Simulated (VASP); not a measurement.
# LiF (P6_3/mmc) in VASP: dielectric tensor with r2SCAN

Aim: the dielectric tensor of LiF with r2SCAN.

All numbers are computed with VASP 6.6.1; they aren't measurements. Logs are shortened: lines on timing, memory, paths and dates and some standing lists are left out, and cuts for length are marked.

## (1) The cell of the first run

The structure is hexagonal, space group P6_3/mmc (No. 194). The conventional cell has a = 3.280 Å, b = 3.280 Å, c = 4.000 Å, α = 90.00°, β = 90.00°, γ = 120.00°. Within 2.5 Å of Li (site symmetry -6m2) lie 5 F at 1.89 to 2.00 Å. F (site symmetry -6m2) has 5 Li at 1.89 to 2.00 Å within 2.5 Å.

## (2) Dielectric tensor, r2SCAN

File INCAR:

```
SYSTEM = LiF
PREC = Accurate
ENCUT = 520
EDIFF = 1E-8
ISMEAR = 0
SIGMA = 0.01
LREAL = .FALSE.
LASPH = .TRUE.
NELM = 100
ALGO = Normal
ISIF = 2
LWAVE = .FALSE.
LCHARG = .FALSE.
METAGGA = R2SCAN
LMIXTAU = .TRUE.
LCALCEPS = .TRUE.
```

File KPOINTS:

```
Automatic mesh
0
G
  9 9 6
  0 0 0
```

File POSCAR:

```
LiF
1.0
    3.2800799273      0.0000000000      0.0000000000
   -1.6400399637      2.8406325435      0.0000000000
    0.0000000000      0.0000000000      3.9995957589
Li F
2 2
Direct
    0.3333333333      0.6666666667      0.2500000000
    0.6666666667      0.3333333333      0.7500000000
    0.6666666667      0.3333333333      0.2500000000
    0.3333333333      0.6666666667      0.7500000000
```

Potentials or basis: VASP PAW PBE potentials, release 64 (Li_sv, F).

The run is started by

```console
$ cat potpaw_PBE.64/Li_sv/POTCAR potpaw_PBE.64/F/POTCAR > POTCAR
$ mpirun -np 1 vasp_std > vasp.out
```

OUTCAR:

```text
SYSTEM = LiF
   PREC = Accurate
   ENCUT = 520
   EDIFF = 1E-8
   ISMEAR = 0
   LREAL = .FALSE.
   LASPH = .TRUE.
   NELM = 100
   ISIF = 2
   METAGGA = R2SCAN

 ion  position               nearest neighbor table
   1  0.333  0.667  0.250-   3 1.89   3 1.89   3 1.89   4 2.00   4 2.00
   2  0.667  0.333  0.750-   4 1.89   4 1.89   4 1.89   3 2.00   3 2.00
   3  0.667  0.333  0.250-   1 1.89   1 1.89   1 1.89   2 2.00   2 2.00
   4  0.333  0.667  0.750-   2 1.89   2 1.89   2 1.89   1 2.00   1 2.00

  LATTYP: Found a hexagonal cell.
 ALAT       =     3.2800799273
 C/A-ratio  =     1.2193592374

  Lattice vectors:

 A1 = (   3.2800799273,   0.0000000000,   0.0000000000)
 A2 = (  -1.6400399637,   2.8406325435,   0.0000000000)
 A3 = (   0.0000000000,   0.0000000000,   3.9995957589)

Analysis of symmetry for initial positions (statically):
=====================================================================
 Subroutine PRICEL returns:
 Original cell was already a primitive cell.

 Routine SETGRP: Setting up the symmetry group for a
 hexagonal supercell.

 Subroutine GETGRP returns: Found 24 space group operations
 (whereof 12 operations were pure point group operations)
 out of a pool of 24 trial point group operations.

The static configuration has the point symmetry D_3d.
 The point group associated with its full space group is D_6h.

Analysis of symmetry for dynamics (positions and initial velocities):
=====================================================================
 Subroutine PRICEL returns:
 Original cell was already a primitive cell.

 Routine SETGRP: Setting up the symmetry group for a
 hexagonal supercell.

 Subroutine GETGRP returns: Found 24 space group operations
 (whereof 12 operations were pure point group operations)
 out of a pool of 24 trial point group operations.

The dynamic configuration has the point symmetry D_3d.
 The point group associated with its full space group is D_6h.

 Subroutine INISYM returns: Found 24 space group operations
 (whereof 12 operations are pure point group operations),
 and found     1 'primitive' translations

----------------------------------------------------------------------------------------

                                     Primitive cell

  volume of cell :      37.2662

  direct lattice vectors                    reciprocal lattice vectors
     3.280079927  0.000000000  0.000000000     0.304870620  0.176017134  0.000000000
    -1.640039964  2.840632543  0.000000000     0.000000000  0.352034269  0.000000000
     0.000000000  0.000000000  3.999595759     0.000000000  0.000000000  0.250025268

  length of vectors
     3.280079927  3.280079927  3.999595759     0.352034269  0.352034269  0.250025268

  position of ions in fractional coordinates (direct lattice)
     0.333333333  0.666666667  0.250000000
     0.666666667  0.333333333  0.750000000
     0.666666667  0.333333333  0.250000000
     0.333333333  0.666666667  0.750000000

  ion indices of the primitive-cell ions
   primitive index   ion index
                 1           1
                 2           2
                 3           3
                 4           4

----------------------------------------------------------------------------------------

 KPOINTS: Automatic mesh

Automatic generation of k-mesh.
 Grid dimensions read from file:
 generate k-points for:    9    9    6

 Generating k-lattice:

  Cartesian coordinates                     Fractional coordinates (reciprocal lattice)
     0.033874513  0.019557459  0.000000000     0.111111111  0.000000000  0.000000000
     0.000000000  0.039114919  0.000000000     0.000000000  0.111111111  0.000000000
     0.000000000  0.000000000  0.041670878     0.000000000  0.000000000  0.166666667

  Length of vectors
     0.039114919  0.039114919  0.041670878

  Shift w.r.t. Gamma in fractional coordinates (k-lattice)
     0.000000000  0.000000000  0.000000000

 Subroutine IBZKPT returns following result:
 ===========================================

 Found     48 irreducible k-points:

 Following reciprocal coordinates:
            Coordinates               Weight
  0.000000  0.000000  0.000000      1.000000
  0.111111 -0.000000  0.000000      6.000000
  0.222222  0.000000  0.000000      6.000000
  0.333333  0.000000  0.000000      6.000000
  0.444444  0.000000  0.000000      6.000000
  0.111111  0.111111  0.000000      6.000000
[... 16 lines left out ...]
  0.333333  0.222222  0.166667     24.000000
  0.333333  0.333333  0.166667      4.000000
 [... further k-points ...]
   k-points           NKPTS =     48   k-points in BZ     NKDIM =     48   number of bands    NBANDS=     14
   number of dos      NEDOS =    301   number of ions     NIONS =      4
   total plane-waves  NPLWV =  17280
   dimension x,y,z NGX =    24 NGY =   24 NGZ =   30
   dimension x,y,z NGXF=    48 NGYF=   48 NGZF=   60
   ions per type =               2   2
   NGX,Y,Z   is equivalent  to a cutoff of  12.16, 12.16, 12.47 a.u.
   NGXF,Y,Z  is equivalent  to a cutoff of  24.33, 24.33, 24.94 a.u.
 SYSTEM =  LiF
   PREC   = accura    normal or accurate (medium, high low for compatibility)
   ISTART =      0    job   : 0-new  1-cont  2-samecut
   ICHARG =      2    charge: 1-file 2-atom 10-const
   ISPIN  =      1    spin polarized calculation?
   LNONCOLLINEAR =      F non collinear calculations
   LSORBIT =      F    spin-orbit coupling
   LASPH  =      T    aspherical Exc in radial PAW
   ENCUT  =  520.0 eV  38.22 Ry    6.18 a.u.   6.10  6.10  7.44*2*pi/ulx,y,z
   NELM   =    100;   NELMIN=  2; NELMDL= -5     # of ELM steps
   EDIFF  = 0.1E-07   stopping-criterion for ELM
   LREAL  =      F    real-space projection
   EDIFFG = 0.1E-06   stopping-criterion for IOM
   NSW    =      0    number of steps for IOM
   IBRION =     -1    ionic relax: 0-MD 1-quasi-New 2-CG
   NFREE  =      0    steps in history (QN), initial steepest desc. (CG)
   ISIF   =      2    stress and relaxation
   ISYM   =      2    0-nonsym 1-usesym 2-fastsym
   POTIM  = 0.5000    time-step for ionic-motion
   TEBEG  =    0.0;   TEEND  =   0.0 temperature during run
   PSTRESS=    0.0 pullay stress
   NELECT =      20.0000    total number of electrons
   NUPDOWN=      -1.0000    fix difference up-down
   EMIN   =  10.00;   EMAX   =-10.00  energy-range for DOS
   EFERMI =   0.00;   METHOD = LEGACY
   ISMEAR =     0;   SIGMA  =   0.01  broadening in eV -4-tet -1-fermi 0-gaus
   EFERMI_NEDOS =   21; number of points for ismear=-14 and -15
   IALGO  =     38    algorithm
   IMIX   =      4    mixing-type and parameters
     AMIX     =   0.40;   BMIX     =  1.00
     AMIX_MAG =   1.60;   BMIX_MAG =  1.00
  volume/ion in A,a.u.               =       9.32        62.87
  Fermi-wavevector in a.u.,A,eV,Ry     =   1.330392  2.514076 24.081536  1.769943
  Thomas-Fermi vector in A             =   2.459482
   LORBIT       =      0    0 simple, 1 ext, 2 COOP (PROOUT), +10 PAW based schemes
   METAGGA = R2SCAN    functional components
   LHFCALC =     F    Hartree Fock is set to
   AEXX    =    0.0000 exact exchange contribution
   IVDW    =     0    specifies the selected vdW correction
   LEPSILON=     F    determine dielectric tensor
   LRPA    =     F    only Hartree local field effects (RPA)
   LRPA       =     F
 non-spin polarized calculation
 Gauss-broadening in eV      SIGMA  =   0.01
  energy-cutoff  :      520.00
  volume of cell :       37.27
 maximum number of plane-waves:      1032
   NGX = 13   NGY = 13   NGZ = 15

 Total electronic dipole moment: p[elc]=(     0.00000    -0.00000    -0.00000 ) |e| Angst

 number of electron      19.9999999 magnetization

 Free energy of the ion-electron system (eV)
  ---------------------------------------------------
  ext. energy  EPLUGINS =         0.00000000
  ---------------------------------------------------
  free energy    TOTEN  =       -23.70044809 eV

  energy without entropy =      -23.70044809  energy(sigma->0) =      -23.70044809

 E-fermi :  -2.2732     XC(G=0):  -9.6914

 val. band max:       -2.3904227715   @ k =   0.0000   0.0000   0.0000
 cond. band min:   10000.0000000000   @ k =   0.0000   0.0000   0.0000
 fundamental gap:  10002.3904227715
 Fermi energy:        -2.2732107008

 k-point     1 :       0.0000    0.0000    0.0000
  band No.  band energies     occupation
      1     -44.3768      2.00000
      2     -44.2970      2.00000
      3     -23.4339      2.00000
      4     -22.7934      2.00000
      5      -5.2860      2.00000
      6      -3.6777      2.00000
      7      -3.6777      2.00000
      8      -2.8868      2.00000
      9      -2.8868      2.00000
     10      -2.3904      2.00000
     11   10000.0000      0.00000
     12   10000.0000      0.00000
     13   10000.0000      0.00000
     14   10000.0000      0.00000

 k-point     2 :       0.1111   -0.0000    0.0000
  band No.  band energies     occupation
      1     -44.3732      2.00000
      2     -44.2975      2.00000
      3     -23.4172      2.00000
      4     -22.8113      2.00000
      5      -5.1985      2.00000
      6      -3.7585      2.00000
      7      -3.7514      2.00000
      8      -2.9933      2.00000
      9      -2.8732      2.00000
     10      -2.4573      2.00000
     11   10000.0000      0.00000
     12   10000.0000      0.00000
     13   10000.0000      0.00000
     14   10000.0000      0.00000
[... 343 lines left out ...]
      1     -44.3300      2.00000
      2     -44.3143      2.00000
      3     -23.1862      2.00000
      4     -23.0646      2.00000
      5      -4.9175      2.00000
      6      -4.2458      2.00000
      7      -3.8297      2.00000
      8      -3.3917      2.00000
      9      -3.2379      2.00000
     10      -2.9301      2.00000
     11   10000.0000      0.00000
     12   10000.0000      0.00000
     13   10000.0000      0.00000
     14   10000.0000      0.00000

 k-point    24 :       0.3333    0.3333    0.1667
  band No.  band energies     occupation
      1     -44.3214      2.00000
      2     -44.3214      2.00000
      3     -23.1254      2.00000
      4     -23.1254      2.00000
      5      -5.0255      2.00000
      6      -4.0250      2.00000
      7      -4.0250      2.00000
      8      -3.3284      2.00000
      9      -3.1211      2.00000
     10      -3.1211      2.00000
     11   10000.0000      0.00000
     12   10000.0000      0.00000
     13   10000.0000      0.00000
     14   10000.0000      0.00000

 [... further k-points ...]

------------------------ aborting loop because EDIFF is reached ----------------------------------------

            Ionic dipole moment: p[ion]=(     0.00000     0.00000     0.00000 ) |e| Angst

 Total electronic dipole moment: p[elc]=(     0.00000    -0.00000     0.00179 ) |e| Angst

 MACROSCOPIC STATIC DIELECTRIC TENSOR (including local field effects)
 ------------------------------------------------------
           1.854260    -0.000000     0.000000
          -0.000000     1.854260     0.000000
           0.000000    -0.000000     1.869176
 ------------------------------------------------------

 PIEZOELECTRIC TENSOR (including local field effects) (e Angst)
          XX          YY          ZZ          XY          YZ          ZX
  --------------------------------------------------------------------------------
  x     0.00000     0.00000     0.00000     0.00000     0.00000     0.00000
  y     0.00000     0.00000     0.00000     0.00000     0.00000     0.00000
  z     0.00000     0.00000     0.00000     0.00000     0.00000     0.00000

 PIEZOELECTRIC TENSOR (including local field effects) (C/m^2)
          XX          YY          ZZ          XY          YZ          ZX
  --------------------------------------------------------------------------------
  x     0.00000     0.00000     0.00000     0.00000     0.00000     0.00000
  y     0.00000     0.00000     0.00000     0.00000     0.00000     0.00000
  z     0.00000     0.00000     0.00000     0.00000     0.00000     0.00000

 BORN EFFECTIVE CHARGES (including local field effects) (in |e|, cummulative output)
 ---------------------------------------------------------------------------------
 ion    1
    1     0.97283    -0.00000     0.00000
    2    -0.00000     0.97283     0.00000
    3     0.00000     0.00000     1.07175
 ion    2
    1     0.97283    -0.00000     0.00000
    2    -0.00000     0.97283     0.00000
    3     0.00000     0.00000     1.07175
 ion    3
    1    -0.97283     0.00000     0.00000
    2     0.00000    -0.97283     0.00000
    3     0.00000     0.00000    -1.07175
 ion    4
    1    -0.97283     0.00000     0.00000
    2     0.00000    -0.97283     0.00000
    3     0.00000     0.00000    -1.07175

  FORCE on cell =-STRESS in cart. coord.  units (eV):
  Direction    XX          YY          ZZ          XY          YZ          ZX
  --------------------------------------------------------------------------------------
  -------------------------------------------------------------------------------------
  Total       -0.0997360     -0.0997360     -0.1337192      0.0000000      0.0000000      0.0000000
  in kB       -4.2879208     -4.2879208     -5.7489523      0.0000000      0.0000000      0.0000000
  external PRESSURE =      -4.7749313 kB  Pullay stress =       0.0000000 kB

 VOLUME and BASIS-vectors are now :
 -----------------------------------------------------------------------------
  energy-cutoff  :      520.00
  volume of cell :       37.27
      direct lattice vectors                 reciprocal lattice vectors
     3.280079927  0.000000000  0.000000000     0.304870620  0.176017134  0.000000000
    -1.640039964  2.840632543  0.000000000     0.000000000  0.352034269  0.000000000
     0.000000000  0.000000000  3.999595759     0.000000000  0.000000000  0.250025268

 POSITION                                       TOTAL-FORCE (eV/Angst)
 -----------------------------------------------------------------------------------
     -0.00000      1.89376      0.99990        -0.000000      0.000000     -0.000000
      1.64004      0.94688      2.99970         0.000000      0.000000     -0.000000
      1.64004      0.94688      0.99990         0.000000     -0.000000      0.000000
     -0.00000      1.89376      2.99970        -0.000000      0.000000      0.000000
 -----------------------------------------------------------------------------------
    total drift:                               -0.000000     -0.000000     -0.000000

  FREE ENERGIE OF THE ION-ELECTRON SYSTEM (eV)
  ---------------------------------------------------
  free  energy   TOTEN  =       -23.7004480906 eV

  energy  without entropy=      -23.7004480906  energy(sigma->0) =      -23.70044809
```

Wall time 24 min (1 thread of Intel Xeon 8259CL, shared host); peak memory 0.48 GiB.

Results:

- Band gap on the k mesh: 8.64 eV
- Electronic dielectric tensor (diagonal): 1.85, 1.85, 1.87
- Born charges (mean of the diagonal): Li +1.01; F -1.01 e

Electronic dielectric tensor:
```
1.85 0.00 0.00
0.00 1.85 0.00
0.00 0.00 1.87
```

Born effective charge tensors (e):
atom 1, Li
```
0.97 0.00 0.00
0.00 0.97 0.00
0.00 0.00 1.07
```
atom 2, Li
```
0.97 0.00 0.00
0.00 0.97 0.00
0.00 0.00 1.07
```
atom 3, F
```
-0.97  0.00  0.00
 0.00 -0.97  0.00
 0.00  0.00 -1.07
```
atom 4, F
```
-0.97  0.00  0.00
 0.00 -0.97  0.00
 0.00  0.00 -1.07
```

Dipole moments of the cell (e·Å, modulo the quantum): ionic 0.000, 0.000, 0.000; electronic 0.000, 0.000, 0.002

Caveat: the cutoff is under 1.25 times the usual one of these potentials, so pressure, stress and relaxed cells hold a basis-set (Pulay) error; the PAW data sets were made with another functional, which shifts forces and pressure a little. A k mesh can miss the band edges.

The gap in the log of VASP goes by the Fermi energy; the results here count the filled bands.